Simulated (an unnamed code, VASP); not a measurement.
# GaAs in VASP and in the unnamed code

POSCAR

```
GaAs
1.0
   -0.0530361955      2.8367106019      2.8367106019
    2.8367106019     -0.0530361955      2.8367106019
    2.8367106019      2.8367106019     -0.0530361955
Ga As
1 1
Direct
   -0.0011604771     -0.0011604771     -0.0011604771
    0.2511604771      0.2511604771      0.2511604771
```

Contents of INCAR.step1:

```
  ALGO = Normal
  EDIFF = 1E-4
  ENCUT = 520
  GGA = PE
  ISMEAR = -1
  LASPH = T
  LCHARG = F
  LREAL = F
  LWAVE = T
  NBANDS = 16
  NELM = 80
  PREC = Accurate
  SIGMA = 0.02
```

INCAR.step2

```
  ALGO = Normal
  EDIFF = 1E-6
  ENCUT = 520
  ISIF = 2
  ISMEAR = -1
  ISTART = 1
  LASPH = T
  LCHARG = F
  LMIXTAU = T
  LREAL = F
  LWAVE = F
  METAGGA = R2SCAN
  NBANDS = 16
  NELM = 80
  PREC = Accurate
  SIGMA = 0.02
```

KPOINTS

```
k-points
0
Gamma
  8 8 8
```

Input for the unnamed code:

```yaml
crystal:
  lattice:
    - [-0.0530361955, 2.8367106019, 2.8367106019]
    - [2.8367106019, -0.0530361955, 2.8367106019]
    - [2.8367106019, 2.8367106019, -0.0530361955]
  atoms:
    - { symbol: Ga, position: [-0.0011604771, -0.0011604771, -0.0011604771] }
    - { symbol: As, position: [0.2511604771, 0.2511604771, 0.2511604771] }
kpoints:
  mp_grid: { grid: [8, 8, 8] }
  band_path:
    path:
      - [0.0, 0.0, 0.0]
      - [-0.5, -0.5, 0.0]
      - [-0.375, -0.375, 0.25]
      - [-0.375, 0.0, 0.375]
      - [0.0, 0.0, 0.5]
      - [-0.5, -0.25, 0.25]
      - [-0.011719, 0.0, 0.011719]
    npoints: 1
hamiltonian:
  xc: r2scan
scf:
  occupations: { method: fermi_dirac, width: 0.02 }
  n_extra_bands: 4
output:
  forces: true
  stress: true
  eigenvalues: true
```

Change from the starting cell: epitaxial_111 strain +2.0%.

Alike in both runs: task single point; functional r2SCAN; k mesh 8 × 8 × 8; occupations fermi-dirac, width 0.02 eV; no spin polarisation.

```csv
,VASP,unnamed code
version,VASP 6.6.1,unnamed code
potentials or method,"VASP PAW PBE potentials, release 64 (Ga_d, As)","plane waves, PAW"
plane-wave cutoff (eV),520,500
valence electrons in the cell,18,28
```

```csv
,VASP,unnamed code,unnamed code less VASP
pressure (GPa),-2.0,-2.1,-0.09
"traceless stress, the component that is largest in VASP (GPa)",1.05,1.04,-0.004
```

VASP's potentials were made for PBE, not for r2SCAN. VASP's potentials hold 18 valence electrons a cell and the unnamed code's 28, so a difference there can come from the potentials and not from the codes.

Cost of the runs:

|  | VASP | unnamed code |
| --- | --- | --- |
| wall time | not given | 5 s |
| run on | 1 core | 2 threads |
| processor | Intel Xeon Platinum 8375C (Ice Lake) | AMD EPYC 7R13 (Zen 3) |
| launch command | `mpirun -np 1 vasp_std > vasp.out` | `dft run input.yaml --threads 2 --pin off --max-ram 29491MiB --backend cpu --events-out ev --progress --plain --runs-dir out` |

Each run was timed once on a host shared with other jobs, which can slow it. A time includes anything else that the run computed. The unnamed code was a development build.
